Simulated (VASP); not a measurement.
Set up this calculation in VASP 6.6.1, as the native input.

| Item | Value |
| --- | --- |
| Task | single point |
| Functional | PBEsol |
| Potentials or basis | VASP PAW PBE potentials, release 64 (Ca_sv) |
| Cutoff | 520 eV |
| k mesh | 10 × 10 × 10 |
| Occupations | gaussian, width 0.1 eV |
| Spin | no spin polarisation |
| Dipole correction | no |
| Further INCAR settings | ALGO = Fast; EDIFF = 1e-06; NBANDS = 17 |

The structure of Ca lies in POSCAR:

```
Ca
1.0
    4.1544196493      0.0000000000      0.0000000000
    0.0000000000      4.1544196493      0.0000000000
    0.0000000000      0.0000000000      4.4094354260
Ca
2
Direct
    0.0000000000      0.0000000000      0.5000000000
    0.5000000000      0.5000000000      0.0000000000
```

This cell differs from its parent crystal: biaxial strain in the a-b plane: -4.0 %.

These files were run (other wordings do the same):

INCAR

```
  ALGO = Fast
  EDIFF = 1E-6
  ENCUT = 520
  GGA = PS
  ISIF = 2
  ISMEAR = 0
  LASPH = T
  LCHARG = F
  LREAL = F
  LWAVE = F
  NBANDS = 17
  NELM = 60
  PREC = Accurate
  SIGMA = 0.1
```

KPOINTS

```
k-points
0
Gamma
  10 10 10
```

Potentials or basis: VASP PAW PBE potentials, release 64 (Ca_sv).

The run is started by

```console
$ cat potpaw_PBE.64/Ca_sv/POTCAR > POTCAR
$ mpirun -np 1 vasp_std > vasp.out
```

Results of the run:

The pressure is 1.1 GPa. The band gap on the k mesh is zero (bands 10 and 11 overlap by 0.32 eV).

Caveat: the cell differs from its parent crystal (biaxial strain in the a-b plane: -4.0 %); the PAW data sets were made with another functional, which shifts forces and pressure a little.

It took 68 s on 1 thread of Intel(R) Xeon(R) 6975P-C (Granite Rapids), with other jobs on the host, peak memory 0.27 GiB.
